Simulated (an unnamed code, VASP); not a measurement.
**One calculation of FeSi, two programs**

POSCAR

```
FeSi
1.0
    4.4030518950      0.0000000000      0.0000000000
    0.0000000000      4.4030518950      0.0000000000
    0.0000000000      0.0000000000      4.4030518950
Fe Si
4 4
Direct
    0.8633399905      0.6366600095      0.3633399905
    0.6366600095      0.3633399905      0.8633399905
    0.3633399905      0.8633399905      0.6366600095
    0.1366600095      0.1366600095      0.1366600095
    0.1588681659      0.3411318341      0.6588681659
    0.3411318341      0.6588681659      0.1588681659
    0.6588681659      0.1588681659      0.3411318341
    0.8411318341      0.8411318341      0.8411318341
```

Contents of INCAR.step1:

```
PREC = Accurate ; ENCUT = 520
EDIFF = 1E-5 ; ISMEAR = 0
SIGMA = 0.01 ; LREAL = F
LASPH = T ; NELM = 100
ALGO = Normal ; ISIF = 2
LWAVE = T ; LCHARG = F
NBANDS = 34 ; GGA = PE
KPAR = 2
```

INCAR.step2

```
PREC = Accurate ; ENCUT = 520
EDIFF = 1E-7 ; ISMEAR = 0
SIGMA = 0.01 ; LREAL = F
LASPH = T ; NELM = 100
ALGO = Normal ; ISIF = 2
LWAVE = F ; LCHARG = F
GGA = PE ; LHFCALC = T
HFSCREEN = 0.2079 ; PRECFOCK = Fast
NBANDS = 34 ; ISTART = 1
KPAR = 2
```

The input KPOINTS:

```
Automatic mesh
0
Gamma
  4 4 4
```

Input for the unnamed code:

```yaml
crystal:
  lattice:
    - [4.403051895, 0.0, 0.0]
    - [0.0, 4.403051895, 0.0]
    - [0.0, 0.0, 4.403051895]
  atoms:
    - { symbol: Fe, position: [0.8633399905, 0.6366600095, 0.3633399905] }
    - { symbol: Fe, position: [0.6366600095, 0.3633399905, 0.8633399905] }
    - { symbol: Fe, position: [0.3633399905, 0.8633399905, 0.6366600095] }
    - { symbol: Fe, position: [0.1366600095, 0.1366600095, 0.1366600095] }
    - { symbol: Si, position: [0.1588681659, 0.3411318341, 0.6588681659] }
    - { symbol: Si, position: [0.3411318341, 0.6588681659, 0.1588681659] }
    - { symbol: Si, position: [0.6588681659, 0.1588681659, 0.3411318341] }
    - { symbol: Si, position: [0.8411318341, 0.8411318341, 0.8411318341] }
kpoints:
  mp_grid: { grid: [4, 4, 4] }
  band_path:
    path:
      - [0.0, 0.0, 0.0]
      - [0.0, 0.5, 0.0]
      - [0.5, 0.5, 0.0]
      - [0.5, 0.5, 0.5]
      - [0.5, 0.0, 0.0]
      - [-0.078125, -0.088542, 0.291667]
      - [0.0, 0.328125, 0.208333]
      - [0.0, 0.1666666667, 0.3333333333]
    npoints: 1
hamiltonian:
  xc: hse06
scf:
  occupations: { method: fixed }
  n_extra_bands: 6
output:
  forces: true
  stress: true
  eigenvalues: true
```

Alike in both runs: task single point; functional HSE06; k mesh 4 × 4 × 4; no spin polarisation.

|  | VASP | unnamed code |
| --- | --- | --- |
| version | VASP 6.6.1 | unnamed code |
| potentials or method | VASP PAW PBE potentials, release 64 (Fe, Si) | plane waves, PAW |
| plane-wave cutoff (eV) | 520 | 420 |
| occupations | gaussian, width 0.01 eV | fixed |
| valence electrons in the cell | 48 | 80 |

VASP gave:

| Quantity | Value |
| --- | --- |
| gap on the k mesh at the Fermi level (eV) | 1.45 |
| pressure (GPa) | -3.5 |
| rms of the force components (eV/Å) | 0.042 |

Task: Which values does the unnamed code return?

Result: gap on the k mesh at the Fermi level (eV): 1.47; pressure (GPa): -4.0; rms of the force components (eV/Å): 0.059.

Atom by atom the forces differ by 0.017 eV/Å (rms over components). VASP's potentials hold 48 valence electrons a cell and the unnamed code's 80, so a difference there can come from the potentials and not from the codes. The unnamed code's warnings: stress exchange threshold loose, stress scf threshold loose.

How long it took:

- unnamed code: 93 s of wall time on 4 threads of an Arm Neoverse V2, started by `dft run input.yaml --threads 4 --pin off --max-ram 5529MiB --backend cpu --events-out ev --progress --plain --runs-dir out`.

Each time is that of a single run on a host shared with other jobs, which can slow it. A run may also have computed things that aren't shown. The unnamed code was a development build. These times show the scale of the cost.
